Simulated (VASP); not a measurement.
# TlPt2 (Pmn2_1) in VASP: relaxation of cell and atoms with PBE

Aim: the relaxation of cell and atoms of TlPt2 with PBE.

Everything below comes from runs of VASP 6.6.1. Logs are shortened: lines on timing, memory, paths and dates and some standing lists are left out, and cuts for length are marked.

### 1 The cell of the first run

Symmetry: Pmn2_1, No. 31, orthorhombic system. The conventional cell has a = 4.529 Å, b = 3.970 Å, c = 7.147 Å, α = 90.00°, β = 90.00°, γ = 90.00°. Tl (site symmetry m) has 12 Pt at 2.83 to 3.88 Å and 2 Tl at 3.97 Å within 4.0 Å. Within 3.4 Å of Pt (site symmetry m) lie 3 Pt at 2.56 Å and 4 Tl at 2.83 to 2.98 Å. Within 3.4 Å of Pt (site symmetry m) lie 3 Pt at 2.56 Å and 5 Tl at 2.88 to 3.32 Å.

### 2 Relaxation of cell and atoms, PBE

Contents of INCAR:

```
PREC     = Accurate       # precision mode
ENCUT    = 600            # plane-wave cutoff, eV
EDIFF    = 1E-7           # SCF threshold, eV
ISMEAR   = 0              # smearing method
SIGMA    = 0.1            # smearing width, eV
LREAL    = False          # projectors in reciprocal space
LASPH    = True           # aspherical terms in the spheres
NELM     = 60             # most SCF steps
ALGO     = Fast           # electronic algorithm
ISIF     = 3              # what is computed and relaxed
LWAVE    = False          # write WAVECAR
LCHARG   = False          # write CHGCAR
GGA      = PE             # functional
IBRION   = 2              # ionic algorithm
NSW      = 100            # ionic steps
EDIFFG   = -0.01          # ionic threshold
KPAR     = 2
```

Contents of KPOINTS:

```
regular mesh
0
Gamma
  8 10 6
```

Contents of POSCAR:

```
TlPt2
1.0
    4.5288901941      0.0000000000      0.0000000000
    0.0000000000      3.9695943995      0.0000000000
    0.0000000000      0.0000000000      7.1465463719
Tl Pt
2 4
Direct
    0.0000000000      0.0744592856      0.4757154416
    0.5000000000      0.9255407144      0.9757154416
    0.0000000000      0.6018711243      0.1785722602
    0.5000000000      0.3981288757      0.6785722602
    0.5000000000      0.6397314664      0.3457404920
    0.0000000000      0.3602685336      0.8457404920
```

Potentials or basis: VASP PAW PBE potentials, release 64 (Tl_d, Pt).

Launch:

```sh
$ cat potpaw_PBE.64/Tl_d/POTCAR potpaw_PBE.64/Pt/POTCAR > POTCAR
$ mpirun -np 2 vasp_std > vasp.out
```

OUTCAR:

```text
PREC = Accurate
   ENCUT = 600
   EDIFF = 1E-7
   ISMEAR = 0
   LREAL = False
   LASPH = True
   NELM = 60
   ISIF = 3
   GGA = PE
   IBRION = 2
   NSW = 100
   EDIFFG = -0.01

 ion  position               nearest neighbor table
   1  0.000  0.074  0.476-   3 2.83   6 2.88   4 2.98   4 2.98   3 2.98   5 2.99   5 2.99   5 3.32
                             5 3.32   4 3.80   4 3.80
   2  0.500  0.926  0.976-   4 2.83   5 2.88   3 2.98   3 2.98   4 2.98   6 2.99   6 2.99   6 3.32
                             6 3.32   3 3.80   3 3.80
   3  0.000  0.602  0.179-   6 2.56   5 2.56   5 2.56   1 2.83   2 2.98   2 2.98   1 2.98   2 3.80
                             2 3.80
   4  0.500  0.398  0.679-   5 2.56   6 2.56   6 2.56   2 2.83   1 2.98   1 2.98   2 2.98   1 3.80
                             1 3.80
   5  0.500  0.640  0.346-   4 2.56   3 2.56   3 2.56   2 2.88   1 2.99   1 2.99   1 3.32   1 3.32

   6  0.000  0.360  0.846-   3 2.56   4 2.56   4 2.56   1 2.88   2 2.99   2 2.99   2 3.32   2 3.32

  LATTYP: Found a simple orthorhombic cell.
 ALAT       =     3.9695943995
 B/A-ratio  =     1.1408949475
 C/A-ratio  =     1.8003215575

  Lattice vectors:

 A1 = (   0.0000000000,  -3.9695943995,   0.0000000000)
 A2 = (   4.5288901941,   0.0000000000,   0.0000000000)
 A3 = (   0.0000000000,   0.0000000000,   7.1465463719)

Analysis of symmetry for initial positions (statically):
=====================================================================
 Subroutine PRICEL returns:
 Original cell was already a primitive cell.

 Routine SETGRP: Setting up the symmetry group for a
 simple orthorhombic supercell.

 Subroutine GETGRP returns: Found  4 space group operations
 (whereof  2 operations were pure point group operations)
 out of a pool of  8 trial point group operations.

The static configuration has the point symmetry C_1h.
 The point group associated with its full space group is C_2v.

Analysis of symmetry for dynamics (positions and initial velocities):
=====================================================================
 Subroutine PRICEL returns:
 Original cell was already a primitive cell.

 Routine SETGRP: Setting up the symmetry group for a
 simple orthorhombic supercell.

 Subroutine GETGRP returns: Found  4 space group operations
 (whereof  2 operations were pure point group operations)
 out of a pool of  8 trial point group operations.

The dynamic configuration has the point symmetry C_1h.
 The point group associated with its full space group is C_2v.

 Subroutine INISYM returns: Found  4 space group operations
 (whereof  2 operations are pure point group operations),
 and found     1 'primitive' translations

----------------------------------------------------------------------------------------

                                     Primitive cell

  volume of cell :     128.4796

  direct lattice vectors                    reciprocal lattice vectors
     4.528890194  0.000000000  0.000000000     0.220804647  0.000000000  0.000000000
     0.000000000  3.969594400  0.000000000     0.000000000  0.251914906  0.000000000
     0.000000000  0.000000000  7.146546372     0.000000000  0.000000000  0.139927728

  length of vectors
     4.528890194  3.969594400  7.146546372     0.220804647  0.251914906  0.139927728

  position of ions in fractional coordinates (direct lattice)
     0.000000000  0.074459286  0.475715442
     0.500000000  0.925540714  0.975715442
     0.000000000  0.601871124  0.178572260
     0.500000000  0.398128876  0.678572260
     0.500000000  0.639731466  0.345740492
     0.000000000  0.360268534  0.845740492

  ion indices of the primitive-cell ions
   primitive index   ion index
                 1           1
                 2           2
                 3           3
                 4           4
                 5           5
                 6           6

----------------------------------------------------------------------------------------

 KPOINTS: regular mesh

Automatic generation of k-mesh.
 Grid dimensions read from file:
 generate k-points for:    8   10    6

 Generating k-lattice:

  Cartesian coordinates                     Fractional coordinates (reciprocal lattice)
     0.027600581  0.000000000  0.000000000     0.125000000  0.000000000  0.000000000
     0.000000000  0.025191491  0.000000000     0.000000000  0.100000000  0.000000000
     0.000000000  0.000000000  0.023321288     0.000000000  0.000000000  0.166666667

  Length of vectors
     0.027600581  0.025191491  0.023321288

  Shift w.r.t. Gamma in fractional coordinates (k-lattice)
     0.000000000  0.000000000  0.000000000

 Subroutine IBZKPT returns following result:
 ===========================================

 Found    120 irreducible k-points:

 Following reciprocal coordinates:
            Coordinates               Weight
  0.000000  0.000000  0.000000      1.000000
  0.125000  0.000000  0.000000      2.000000
  0.250000  0.000000  0.000000      2.000000
  0.375000  0.000000  0.000000      2.000000
  0.500000  0.000000  0.000000      1.000000
  0.000000  0.100000  0.000000      2.000000
[... 16 lines left out ...]
  0.250000  0.400000  0.000000      4.000000
  0.375000  0.400000  0.000000      4.000000
 [... further k-points ...]
   k-points           NKPTS =    120   k-points in BZ     NKDIM =    120   number of bands    NBANDS=     39
   number of dos      NEDOS =    301   number of ions     NIONS =      6
   total plane-waves  NPLWV =  69120
   dimension x,y,z NGX =    36 NGY =   32 NGZ =   60
   dimension x,y,z NGXF=    72 NGYF=   64 NGZF=  120
   ions per type =               2   4
   NGX,Y,Z   is equivalent  to a cutoff of  13.21, 13.40, 13.96 a.u.
   NGXF,Y,Z  is equivalent  to a cutoff of  26.43, 26.80, 27.91 a.u.
 SYSTEM =  unknown system
   PREC   = accura    normal or accurate (medium, high low for compatibility)
   ISTART =      0    job   : 0-new  1-cont  2-samecut
   ICHARG =      2    charge: 1-file 2-atom 10-const
   ISPIN  =      1    spin polarized calculation?
   LNONCOLLINEAR =      F non collinear calculations
   LSORBIT =      F    spin-orbit coupling
   LASPH  =      T    aspherical Exc in radial PAW
   ENCUT  =  600.0 eV  44.10 Ry    6.64 a.u.   9.05  7.93 14.27*2*pi/ulx,y,z
   NELM   =     60;   NELMIN=  2; NELMDL= -5     # of ELM steps
   EDIFF  = 0.1E-06   stopping-criterion for ELM
   LREAL  =      F    real-space projection
   EDIFFG = -.1E-01   stopping-criterion for IOM
   NSW    =    100    number of steps for IOM
   IBRION =      2    ionic relax: 0-MD 1-quasi-New 2-CG
   NFREE  =      1    steps in history (QN), initial steepest desc. (CG)
   ISIF   =      3    stress and relaxation
   ISYM   =      2    0-nonsym 1-usesym 2-fastsym
   POTIM  = 0.5000    time-step for ionic-motion
   TEBEG  =    0.0;   TEEND  =   0.0 temperature during run
   PSTRESS=    0.0 pullay stress
   NELECT =      66.0000    total number of electrons
   NUPDOWN=      -1.0000    fix difference up-down
   EMIN   =  10.00;   EMAX   =-10.00  energy-range for DOS
   EFERMI =   0.00;   METHOD = LEGACY
   ISMEAR =     0;   SIGMA  =   0.10  broadening in eV -4-tet -1-fermi 0-gaus
   EFERMI_NEDOS =   21; number of points for ismear=-14 and -15
   IALGO  =     68    algorithm
   IMIX   =      4    mixing-type and parameters
     AMIX     =   0.40;   BMIX     =  1.00
     AMIX_MAG =   1.60;   BMIX_MAG =  1.00
  volume/ion in A,a.u.               =      21.41       144.50
  Fermi-wavevector in a.u.,A,eV,Ry     =   1.311127  2.477671 23.389150  1.719054
  Thomas-Fermi vector in A             =   2.441610
   LORBIT       =      0    0 simple, 1 ext, 2 COOP (PROOUT), +10 PAW based schemes
   GGA     = PE    functional components
   LHFCALC =     F    Hartree Fock is set to
   AEXX    =    0.0000 exact exchange contribution
   IVDW    =     0    specifies the selected vdW correction
   LEPSILON=     F    determine dielectric tensor
   LRPA    =     F    only Hartree local field effects (RPA)
 conjugate gradient relaxation of ions
 non-spin polarized calculation
 RMM-DIIS sequential band-by-band and
 Gauss-broadening in eV      SIGMA  =   0.10
  energy-cutoff  :      600.00
  volume of cell :      128.48
 maximum number of plane-waves:      4324
   NGX = 19   NGY = 15   NGZ = 29

--------------------------------------- Ionic step        1  -------------------------------------------

 number of electron      66.0000008 magnetization

 Free energy of the ion-electron system (eV)
  ---------------------------------------------------
  ext. energy  EPLUGINS =         0.00000000
  ---------------------------------------------------
  free energy    TOTEN  =       -27.62395640 eV

  energy without entropy =      -27.60560104  energy(sigma->0) =      -27.61477872

------------------------ aborting loop because EDIFF is reached ----------------------------------------

  FORCE on cell =-STRESS in cart. coord.  units (eV):
  Direction    XX          YY          ZZ          XY          YZ          ZX
  --------------------------------------------------------------------------------------
  -------------------------------------------------------------------------------------
  Total       -0.0542680     -0.0900200     -0.1977961      0.0000000      0.0000000      0.0000000
  in kB       -0.6767377     -1.1225749     -2.4665738      0.0000000      0.0000000      0.0000000
  external PRESSURE =      -1.4219621 kB  Pullay stress =       0.0000000 kB
[... 305 lines left out ...]
  energy  without entropy=      -27.6060859691  energy(sigma->0) =      -27.61530459

--------------------------------------- Ionic step        9  -------------------------------------------

 number of electron      66.0000009 magnetization

 Free energy of the ion-electron system (eV)
  ---------------------------------------------------
  ext. energy  EPLUGINS =         0.00000000
  ---------------------------------------------------
  free energy    TOTEN  =       -27.62456217 eV

  energy without entropy =      -27.60613270  energy(sigma->0) =      -27.61534744

 E-fermi :   7.3884     XC(G=0): -11.3691

 val. band max:        7.3776699207   @ k =   0.3750   0.1000   0.3333
 cond. band min:       7.3894922065   @ k =   0.2500   0.3000   0.1667
 fundamental gap:      0.0118222858
 Fermi energy:         7.3884079021

 k-point     1 :       0.0000    0.0000    0.0000
  band No.  band energies     occupation
      1      -3.9075      2.00000
      2      -3.9000      2.00000
      3      -3.8808      2.00000
      4      -3.8696      2.00000
      5      -3.8444      2.00000
      6      -3.8063      2.00000
[... 997 lines left out ...]
     38       9.6234      0.00000
     39       9.8450      0.00000

 [... further k-points ...]

------------------------ aborting loop because EDIFF is reached ----------------------------------------

  FORCE on cell =-STRESS in cart. coord.  units (eV):
  Direction    XX          YY          ZZ          XY          YZ          ZX
  --------------------------------------------------------------------------------------
  -------------------------------------------------------------------------------------
  Total        0.0188381     -0.0109403     -0.0406429      0.0000000      0.0000000      0.0000000
  in kB        0.2353433     -0.1366763     -0.5077492      0.0000000      0.0000000      0.0000000
  external PRESSURE =      -0.1363607 kB  Pullay stress =       0.0000000 kB
[... 21 lines left out ...]
  FREE ENERGIE OF THE ION-ELECTRON SYSTEM (eV)
  ---------------------------------------------------
  free  energy   TOTEN  =       -27.6245621742 eV

  energy  without entropy=      -27.6061326967  energy(sigma->0) =      -27.61534744

 reached required accuracy - stopping structural energy minimisation
```

It took 24 min on 2 MPI ranks of Intel Xeon Platinum 8259CL at 2.50GHz (Skylake/Cascade Lake), shared host; peak memory 0.7 GiB.

What came out:

* Free energy: -27.6246 eV
* Relaxed volume: 21.37 Å³/atom
* Relaxed cell: a = 4.519 Å, b = 3.967 Å, c = 7.155 Å, α = 90.00°, β = 90.00°, γ = 90.00°
* Space group after relaxing (to 0.1 Å): Pmn2_1 (No. 31)
* Energy gained by relaxing: 0.1 meV/atom
* Ionic steps: 9
* Pressure after relaxing: 0.0 GPa
* Largest force after relaxing: 0.010 eV/Å
* Band gap on the k mesh: zero (bands 33 and 34 overlap by 2.12 eV)

Forces in eV/Å, atoms in the order of the input:
```
Tl   0.000  0.006  0.001
Tl   0.000 -0.006  0.001
Pt   0.000 -0.009 -0.004
Pt   0.000  0.009 -0.004
Pt   0.000  0.004  0.003
Pt   0.000 -0.004  0.003
```

The path:
```
step  energy change (eV)  largest force (eV/Å)  pressure (GPa)  volume (Å³)
   1              0.0000                0.0517           -0.14       128.48
   2             -0.0002                0.0273            0.17       128.13
   3             -0.0003                0.0219            0.06       128.25
   4             -0.0003                0.0210           -0.03       128.33
   5             -0.0003                0.0212           -0.03       128.33
   6             -0.0004                0.0178           -0.03       128.32
   7             -0.0006                0.0105           -0.02       128.28
   8             -0.0006                0.0136            0.00       128.21
   9             -0.0006                0.0100           -0.01       128.25
```

Final structure:
```yaml
crystal:
  lattice:
    - [4.51896, 0.00000, 0.00000]
    - [0.00000, 3.96661, 0.00000]
    - [0.00000, 0.00000, 7.15464]
  atoms:
    - { symbol: Tl, position: [0.00000, 0.07393, 0.47580] }
    - { symbol: Tl, position: [0.50000, 0.92607, 0.97580] }
    - { symbol: Pt, position: [0.00000, 0.60082, 0.17794] }
    - { symbol: Pt, position: [0.50000, 0.39918, 0.67794] }
    - { symbol: Pt, position: [0.50000, 0.64198, 0.34630] }
    - { symbol: Pt, position: [0.00000, 0.35802, 0.84630] }
```

Levels at points of the mesh, in eV from the Fermi level:
```tsv
k point	band 30	band 31	band 32	band 33	band 34	band 35	band 36	band 37
(0.00, 0.00, 0.00)	-1.20	-1.00	-0.65	-0.48	0.14	1.29	2.84	3.84
(0.50, 0.00, 0.00)	-1.07	-0.85	-0.85	-0.32	-0.32	0.56	0.56	5.55
(0.00, 0.50, 0.00)	-0.76	-0.76	-0.69	-0.62	0.41	1.08	1.09	4.05
(0.50, 0.50, 0.00)	-0.99	-0.87	-0.87	0.07	0.07	1.35	1.35	1.68
(0.00, 0.00, 0.50)	-1.38	-0.87	-0.87	1.48	1.48	2.22	2.22	2.43
(0.50, 0.00, 0.50)	-1.11	-0.39	-0.39	0.23	0.23	1.24	1.24	3.71
(0.00, 0.50, 0.50)	-1.12	-1.05	-1.05	-0.64	-0.64	2.48	2.48	4.40
(0.50, 0.50, 0.50)	-0.98	-0.81	-0.81	-0.54	-0.54	0.54	0.54	0.91
```

Caveat: spin-orbit coupling is left out, which moves the levels of the heavy elements.
